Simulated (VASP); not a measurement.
Here is a VASP 6.6.1 calculation.

The input INCAR:

```
  PREC = Accurate
  ENCUT = 600
  EDIFF = 1E-6
  ISMEAR = 1
  SIGMA = 0.3
  LREAL = False
  LASPH = True
  NELM = 120
  ALGO = Normal
  ISIF = 2
  LWAVE = False
  LCHARG = False
  GGA = CA
  NBANDS = 10
  GGA_COMPAT = False
```

The input KPOINTS:

```
Automatic mesh
0
Gamma
  16 16 16
```

POSCAR

```
Fe
1.0
   -1.3498227879      1.3498227879      1.3498227879
    1.3498227879     -1.3498227879      1.3498227879
    1.3498227879      1.3498227879     -1.3498227879
Fe
1
Direct
    0.0000000000      0.0000000000      0.0000000000
```

Potentials or basis: VASP PAW LDA potentials, release 64 (Fe).

Command:

```console
$ cat potpaw_LDA.64/Fe/POTCAR > POTCAR
$ mpirun -np 1 vasp_std > vasp.out
```

Task: Estimate the band gap on the k mesh.

Result: Zero (band 4 reaches 8.50 eV, above the bottom of band 5 at 6.21 eV).

Task: Estimate the pressure.

Result: -1.3 GPa.

Caveat: the run has no spin polarisation. Spin polarisation is off, so any magnetic state and its effect on volume and gap are missing.

Cost: the LDA single point behind this took 17 s (wall time) on one MPI rank of AMD EPYC 9R45 (Zen 5). The host was shared with other jobs.
